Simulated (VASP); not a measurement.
Crystal: NiO.

```
CELL_PARAMETERS angstrom
4.23255 2.11627 2.11627
2.11627 4.23255 2.11627
2.11627 2.11627 4.23255
ATOMIC_POSITIONS crystal
Ni 0.00000 0.00000 0.00000
Ni 0.50000 0.50000 0.50000
O 0.25000 0.25000 0.25000
O 0.75000 0.75000 0.75000
```

| Property | Result |
| --- | --- |
| Program | VASP 6.6.1 |
| Task | relaxation of cell and atoms |
| Functional | PBE |
| Potentials or basis | VASP PAW PBE potentials, release 64 (Ni, O) |
| Cutoff | 600 eV |
| k mesh | 2 × 2 × 2 |
| Occupations | fermi-dirac, width 0.05 eV |
| Spin | collinear spin, antiferromagnetic start |
| Starting moments | [2.0, -2.0, 0.0, 0.0] μB |

At the start: pressure -6.2 GPa; volume 9.48 Å³/atom.

Q: Where does the relaxation end?

A: Over 7 steps the energy falls by 38.0 meV/atom and the volume is 9.06 Å³/atom (-4.4 %); space group Fm-3m (No. 225, to 0.1 Å) before, R-3m (No. 166, to 0.1 Å); moment 0.00 μB per cell.

Step by step:
| step | energy change (eV) | largest force (eV/Å) | pressure (GPa) | volume (Å³) |
| --- | --- | --- | --- | --- |
| 1 | 0.0000 | 0.0000 | -6.24 | 37.91 |
| 2 | -0.1043 | 0.0000 | 3.28 | 35.90 |
| 3 | -0.1062 | 0.0000 | 4.74 | 35.64 |
| 4 | -0.1507 | 0.0000 | 0.47 | 36.22 |
| 5 | -0.1519 | 0.0000 | -0.38 | 36.33 |
| 6 | -0.1519 | 0.0000 | -0.30 | 36.32 |
| 7 | -0.1520 | 0.0000 | 0.13 | 36.24 |

Final structure:
```
Ni O
1.0
     4.03413    1.87708    1.87708
     1.87708    4.03413    1.87708
     1.87708    1.87708    4.03413
Ni O
2 2
Cartesian
  1.8771 4.0341 1.8771
  3.8941 3.8941 3.8941
  1.9471 1.9471 1.9471
  5.8412 5.8412 5.8412
```

Caveat: the k points lie up to 1.21 Å⁻¹ apart in the final cell, too coarse for converged energies, forces and pressures.

Run time: the PBE cell relaxation behind this (4 atoms in its input) took 3.2 min of wall time on one MPI rank of Intel Xeon (Emerald Rapids). The command was `mpirun -np 1 vasp_std > vasp.out`. The host was shared, so the time is rough.
